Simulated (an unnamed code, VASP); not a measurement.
Two plane-wave programs on TaC

INCAR

```
PREC = Accurate
ENCUT = 700
EDIFF = 1E-6
ISMEAR = -1
SIGMA = 0.05
LREAL = F
LASPH = T
NELM = 120
ALGO = Normal
ISIF = 2
LWAVE = F
LCHARG = F
GGA = CA
NBANDS = 16
GGA_COMPAT = F
```

The input KPOINTS:

```
regular mesh
0
Gamma
  10 10 10
```

The input POSCAR:

```
TaC
1.0
    0.0000000000      2.1929557765      2.1929557765
    2.1929557765      0.0000000000      2.1929557765
    2.1929557765      2.1929557765      0.0000000000
Ta C
1 1
Direct
    0.0000000000      0.0000000000      0.0000000000
    0.5000000000      0.5000000000      0.5000000000
```

Contents of input.yaml:

```yaml
crystal:
  lattice:
    - [0.0, 2.1929557765, 2.1929557765]
    - [2.1929557765, 0.0, 2.1929557765]
    - [2.1929557765, 2.1929557765, 0.0]
  atoms:
    - { symbol: Ta, position: [0.0, 0.0, 0.0] }
    - { symbol: C, position: [0.5, 0.5, 0.5] }
hamiltonian:
  xc: lda
  pseudopotentials: { kind: paw }
kpoints:
  mp_grid: { grid: [10, 10, 10] }
scf:
  occupations: { method: fermi_dirac, width: 0.05 }
output:
  forces: true
  stress: true
  eigenvalues: true
  write_density: true
  write_potential: true
  elf: true
  volumetric_format: npy
```

Alike in both runs: task single point; functional LDA; k mesh 10 × 10 × 10; occupations fermi-dirac, width 0.05 eV; no spin polarisation.

```csv
,VASP,unnamed code
version,VASP 6.6.1,unnamed code
potentials or method,"VASP PAW LDA potentials, release 64 (Ta_sv_GW, C)",unnamed-code PAW
plane-wave cutoff (eV),700,420
valence electrons in the cell,17,17
```

|  | VASP | unnamed code | unnamed code less VASP |
| --- | --- | --- | --- |
| gap on the k mesh at the Fermi level (eV) | none | none | - |
| pressure (GPa) | 8.1 | 7.0 | -1.14 |

LDA's correlation is that of Perdew and Zunger in VASP and of Perdew and Wang (1992) in the unnamed code. A gap of «none» marks a metal or a gap that the smearing closes.

Neither program's run includes spin-orbit coupling.

How long it took:

- unnamed code: 1.8 s of wall time on 2 threads of an Arm Neoverse V1, started by `dft run input.yaml --threads 2 --pin off --max-ram 5632MiB --backend cpu --events-out ev --progress --plain --runs-dir out`.

Each time is that of a single run on a shared host, so it is rough. A time includes anything else that the run computed. The unnamed code was a development build.
